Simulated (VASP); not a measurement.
# Mn3ZnNi (Pm-3m) in VASP: single point with PBE

Aim: the single point of Mn3ZnNi with PBE.

All numbers are computed with VASP 6.6.1; they aren't measurements. Logs are shortened: lines on timing, memory, paths and dates and some standing lists are left out, and cuts for length are marked.

## (1) The cell of the first run

Symmetry: Pm-3m, No. 221, cubic system. The conventional cell has a = 3.989 Å, b = 3.989 Å, c = 3.989 Å, α = 90.00°, β = 90.00°, γ = 90.00°. Mn (site symmetry 4/mmm) has 2 Ni at 1.99 Å within 2.6 Å. Within 3.7 Å of Zn (site symmetry m-3m) lie 12 Mn at 2.82 Å and 8 Ni at 3.45 Å. Ni (site symmetry m-3m) has 6 Mn at 1.99 Å within 2.6 Å.

## (2) Single point, PBE

File INCAR:

```
PREC = Accurate
ENCUT = 600
EDIFF = 1E-6
ISMEAR = -1
SIGMA = 0.1
LREAL = F
LASPH = T
NELM = 120
ALGO = Normal
ISIF = 2
LWAVE = F
LCHARG = F
GGA = PE
NBANDS = 38
GGA_COMPAT = F
```

File KPOINTS:

```
regular mesh
0
Gamma
  9 9 9
```

File POSCAR:

```
Mn3ZnNi
1.0
    3.9892460000      0.0000000000      0.0000000000
    0.0000000000      3.9892460000      0.0000000000
    0.0000000000      0.0000000000      3.9892460000
Mn Zn Ni
3 1 1
Direct
    0.0000000000      0.5000000000      0.5000000000
    0.5000000000      0.0000000000      0.5000000000
    0.5000000000      0.5000000000      0.0000000000
    0.0000000000      0.0000000000      0.0000000000
    0.5000000000      0.5000000000      0.5000000000
```

Potentials or basis: VASP PAW PBE potentials, release 64 (Mn_pv, Zn, Ni).

Run with:

```bash
> cat potpaw_PBE.64/Mn_pv/POTCAR potpaw_PBE.64/Zn/POTCAR potpaw_PBE.64/Ni/POTCAR > POTCAR
> mpirun -np 1 vasp_std > vasp.out
```

OUTCAR:

```text
PREC = Accurate
   ENCUT = 600
   EDIFF = 1E-6
   ISMEAR = -1
   LREAL = F
   LASPH = T
   NELM = 120
   ISIF = 2
   GGA = PE

 ion  position               nearest neighbor table
   1  0.000  0.500  0.500-   5 1.99   5 1.99   4 2.82   2 2.82   3 2.82   4 2.82   2 2.82   4 2.82
                             4 2.82   2 2.82   3 2.82   3 2.82   3 2.82   2 2.82
   2  0.500  0.000  0.500-   5 1.99   5 1.99   4 2.82   1 2.82   3 2.82   4 2.82   1 2.82   3 2.82
                             3 2.82   3 2.82   1 2.82   4 2.82   4 2.82   1 2.82
   3  0.500  0.500  0.000-   5 1.99   5 1.99   4 2.82   1 2.82   1 2.82   2 2.82   2 2.82   2 2.82
                             4 2.82   2 2.82   1 2.82   4 2.82   1 2.82   4 2.82
   4  0.000  0.000  0.000-   1 2.82   2 2.82   3 2.82   1 2.82   2 2.82   1 2.82   3 2.82   1 2.82
                             2 2.82   3 2.82   2 2.82   3 2.82
   5  0.500  0.500  0.500-   1 1.99   2 1.99   3 1.99   3 1.99   2 1.99   1 1.99

  LATTYP: Found a simple cubic cell.
 ALAT       =     3.9892460000

  Lattice vectors:

 A1 = (   3.9892460000,   0.0000000000,   0.0000000000)
 A2 = (   0.0000000000,   3.9892460000,   0.0000000000)
 A3 = (   0.0000000000,   0.0000000000,   3.9892460000)

Analysis of symmetry for initial positions (statically):
=====================================================================
 Subroutine PRICEL returns:
 Original cell was already a primitive cell.

 Routine SETGRP: Setting up the symmetry group for a
 simple cubic supercell.

 Subroutine GETGRP returns: Found 48 space group operations
 (whereof 48 operations were pure point group operations)
 out of a pool of 48 trial point group operations.

The static configuration has the point symmetry O_h .

Analysis of symmetry for dynamics (positions and initial velocities):
=====================================================================
 Subroutine PRICEL returns:
 Original cell was already a primitive cell.

 Routine SETGRP: Setting up the symmetry group for a
 simple cubic supercell.

 Subroutine GETGRP returns: Found 48 space group operations
 (whereof 48 operations were pure point group operations)
 out of a pool of 48 trial point group operations.

The dynamic configuration has the point symmetry O_h .

 Subroutine INISYM returns: Found 48 space group operations
 (whereof 48 operations are pure point group operations),
 and found     1 'primitive' translations

----------------------------------------------------------------------------------------

                                     Primitive cell

  volume of cell :      63.4852

  direct lattice vectors                    reciprocal lattice vectors
     3.989246000  0.000000000  0.000000000     0.250673937  0.000000000  0.000000000
     0.000000000  3.989246000  0.000000000     0.000000000  0.250673937  0.000000000
     0.000000000  0.000000000  3.989246000     0.000000000  0.000000000  0.250673937

  length of vectors
     3.989246000  3.989246000  3.989246000     0.250673937  0.250673937  0.250673937

  position of ions in fractional coordinates (direct lattice)
     0.000000000  0.500000000  0.500000000
     0.500000000  0.000000000  0.500000000
     0.500000000  0.500000000  0.000000000
     0.000000000  0.000000000  0.000000000
     0.500000000  0.500000000  0.500000000

  ion indices of the primitive-cell ions
   primitive index   ion index
                 1           1
                 2           2
                 3           3
                 4           4
                 5           5

----------------------------------------------------------------------------------------

 KPOINTS: regular mesh

Automatic generation of k-mesh.
 Grid dimensions read from file:
 generate k-points for:    9    9    9

 Generating k-lattice:

  Cartesian coordinates                     Fractional coordinates (reciprocal lattice)
     0.027852660  0.000000000  0.000000000     0.111111111  0.000000000  0.000000000
     0.000000000  0.027852660  0.000000000     0.000000000  0.111111111  0.000000000
     0.000000000  0.000000000  0.027852660     0.000000000  0.000000000  0.111111111

  Length of vectors
     0.027852660  0.027852660  0.027852660

  Shift w.r.t. Gamma in fractional coordinates (k-lattice)
     0.000000000  0.000000000  0.000000000

 Subroutine IBZKPT returns following result:
 ===========================================

 Found     35 irreducible k-points:

 Following reciprocal coordinates:
            Coordinates               Weight
  0.000000  0.000000  0.000000      1.000000
  0.111111  0.000000  0.000000      6.000000
  0.222222  0.000000  0.000000      6.000000
  0.333333  0.000000  0.000000      6.000000
  0.444444  0.000000  0.000000      6.000000
  0.111111  0.111111  0.000000     12.000000
[... 16 lines left out ...]
  0.333333  0.333333  0.111111     24.000000
  0.444444  0.333333  0.111111     48.000000
 [... further k-points ...]
   k-points           NKPTS =     35   k-points in BZ     NKDIM =     35   number of bands    NBANDS=     38
   number of dos      NEDOS =    301   number of ions     NIONS =      5
   total plane-waves  NPLWV =  32768
   dimension x,y,z NGX =    32 NGY =   32 NGZ =   32
   dimension x,y,z NGXF=    64 NGYF=   64 NGZF=   64
   ions per type =               3   1   1
   NGX,Y,Z   is equivalent  to a cutoff of  13.34, 13.34, 13.34 a.u.
   NGXF,Y,Z  is equivalent  to a cutoff of  26.67, 26.67, 26.67 a.u.
 SYSTEM =  unknown system
   PREC   = accura    normal or accurate (medium, high low for compatibility)
   ISTART =      0    job   : 0-new  1-cont  2-samecut
   ICHARG =      2    charge: 1-file 2-atom 10-const
   ISPIN  =      1    spin polarized calculation?
   LNONCOLLINEAR =      F non collinear calculations
   LSORBIT =      F    spin-orbit coupling
   LASPH  =      T    aspherical Exc in radial PAW
   ENCUT  =  600.0 eV  44.10 Ry    6.64 a.u.   7.97  7.97  7.97*2*pi/ulx,y,z
   NELM   =    120;   NELMIN=  2; NELMDL= -5     # of ELM steps
   EDIFF  = 0.1E-05   stopping-criterion for ELM
   LREAL  =      F    real-space projection
   EDIFFG = 0.1E-04   stopping-criterion for IOM
   NSW    =      0    number of steps for IOM
   IBRION =     -1    ionic relax: 0-MD 1-quasi-New 2-CG
   NFREE  =      0    steps in history (QN), initial steepest desc. (CG)
   ISIF   =      2    stress and relaxation
   ISYM   =      2    0-nonsym 1-usesym 2-fastsym
   POTIM  = 0.5000    time-step for ionic-motion
   TEBEG  =    0.0;   TEEND  =   0.0 temperature during run
   PSTRESS=    0.0 pullay stress
   NELECT =      61.0000    total number of electrons
   NUPDOWN=      -1.0000    fix difference up-down
   EMIN   =  10.00;   EMAX   =-10.00  energy-range for DOS
   EFERMI =   0.00;   METHOD = LEGACY
   ISMEAR =    -1;   SIGMA  =   0.10  broadening in eV -4-tet -1-fermi 0-gaus
   EFERMI_NEDOS =   21; number of points for ismear=-14 and -15
   IALGO  =     38    algorithm
   IMIX   =      4    mixing-type and parameters
     AMIX     =   0.40;   BMIX     =  1.00
     AMIX_MAG =   1.60;   BMIX_MAG =  1.00
  volume/ion in A,a.u.               =      12.70        85.68
  Fermi-wavevector in a.u.,A,eV,Ry     =   1.615452  3.052761 35.506906  2.609684
  Thomas-Fermi vector in A             =   2.710197
   LORBIT       =      0    0 simple, 1 ext, 2 COOP (PROOUT), +10 PAW based schemes
   GGA     = PE    functional components
   LHFCALC =     F    Hartree Fock is set to
   AEXX    =    0.0000 exact exchange contribution
   IVDW    =     0    specifies the selected vdW correction
   LEPSILON=     F    determine dielectric tensor
   LRPA    =     F    only Hartree local field effects (RPA)
 non-spin polarized calculation
  energy-cutoff  :      600.00
  volume of cell :       63.49
 maximum number of plane-waves:      2140
 NGX is ok and might be reduce to    32

 number of electron      61.0000039 magnetization

 Free energy of the ion-electron system (eV)
  ---------------------------------------------------
  ext. energy  EPLUGINS =         0.00000000
  ---------------------------------------------------
  free energy    TOTEN  =       -25.69285261 eV

  energy without entropy =      -25.30791980  energy(sigma->0) =      -25.50038620

 E-fermi :   7.5550     XC(G=0): -12.6289

 val. band max:        7.5547559223   @ k =   0.4444   0.2222   0.0000
 cond. band min:       7.5590476864   @ k =   0.4444   0.1111   0.1111
 fundamental gap:      0.0042917640
 Fermi energy:         7.5549731239

 k-point     1 :       0.0000    0.0000    0.0000
  band No.  band energies     occupation
      1     -40.8829      2.00000
      2     -40.8829      2.00000
      3     -40.8829      2.00000
      4     -40.3536      2.00000
      5     -40.3536      2.00000
      6     -40.3536      2.00000
[... 30 lines left out ...]
     37       9.2733      0.00000
     38       9.2733      0.00000

 k-point     2 :       0.1111    0.0000    0.0000
  band No.  band energies     occupation
      1     -40.8870      2.00000
      2     -40.8824      2.00000
      3     -40.8824      2.00000
      4     -40.3550      2.00000
      5     -40.3536      2.00000
      6     -40.3536      2.00000
[... 30 lines left out ...]
     37       9.0911      0.00000
     38       9.2618      0.00000

 k-point     3 :       0.2222    0.0000    0.0000
  band No.  band energies     occupation
      1     -40.8972      2.00000
      2     -40.8811      2.00000
      3     -40.8811      2.00000
      4     -40.3584      2.00000
      5     -40.3536      2.00000
      6     -40.3536      2.00000
[... 30 lines left out ...]
     37       9.7628      0.00000
[... 781 lines left out ...]
 k-point    23 :       0.3333    0.3333    0.1111
  band No.  band energies     occupation
      1     -40.9577      2.00000
      2     -40.8735      2.00000
      3     -40.8652      2.00000
      4     -40.4017      2.00000
      5     -40.3716      2.00000
      6     -40.3703      2.00000
[... 30 lines left out ...]
     37       8.9449      0.00000
     38      10.5089      0.00000

 k-point    24 :       0.4444    0.3333    0.1111
  band No.  band energies     occupation
      1     -40.9679      2.00000
      2     -40.8727      2.00000
      3     -40.8632      2.00000
      4     -40.4084      2.00000
      5     -40.3747      2.00000
      6     -40.3710      2.00000
[... 30 lines left out ...]
     37       9.1537      0.00000
     38       9.7292      0.00000

 [... further k-points ...]

------------------------ aborting loop because EDIFF is reached ----------------------------------------

  FORCE on cell =-STRESS in cart. coord.  units (eV):
  Direction    XX          YY          ZZ          XY          YZ          ZX
  --------------------------------------------------------------------------------------
  -------------------------------------------------------------------------------------
  Total       11.5347070     11.5347070     11.5347070     -0.0000000      0.0000000     -0.0000000
  in kB      291.1016694    291.1016694    291.1016694     -0.0000000      0.0000000     -0.0000000
  external PRESSURE =     291.1016694 kB  Pullay stress =       0.0000000 kB

 VOLUME and BASIS-vectors are now :
 -----------------------------------------------------------------------------
  energy-cutoff  :      600.00
  volume of cell :       63.49
      direct lattice vectors                 reciprocal lattice vectors
     3.989246000  0.000000000  0.000000000     0.250673937  0.000000000  0.000000000
     0.000000000  3.989246000  0.000000000     0.000000000  0.250673937  0.000000000
     0.000000000  0.000000000  3.989246000     0.000000000  0.000000000  0.250673937

 POSITION                                       TOTAL-FORCE (eV/Angst)
 -----------------------------------------------------------------------------------
      0.00000      1.99462      1.99462         0.000000      0.000000      0.000000
      1.99462      0.00000      1.99462         0.000000      0.000000      0.000000
      1.99462      1.99462      0.00000         0.000000      0.000000      0.000000
      0.00000      0.00000      0.00000         0.000000      0.000000      0.000000
      1.99462      1.99462      1.99462         0.000000      0.000000      0.000000
 -----------------------------------------------------------------------------------
    total drift:                                0.000000     -0.000000     -0.000000

  FREE ENERGIE OF THE ION-ELECTRON SYSTEM (eV)
  ---------------------------------------------------
  free  energy   TOTEN  =       -25.6928526082 eV

  energy  without entropy=      -25.3079197961  energy(sigma->0) =      -25.50038620
```

Wall time 2.6 min (1 thread of Intel Xeon 8259CL, shared host); peak memory 0.24 GiB.

Results:

| Quantity | Value |
| --- | --- |
| Free energy | -25.6929 eV |
| Pressure | 29.1 GPa |
| Band gap on the k mesh | zero (an odd number of electrons rules out a gap without spin polarisation) |

Caveat: the cell stands under pressure; the run has no spin polarisation.
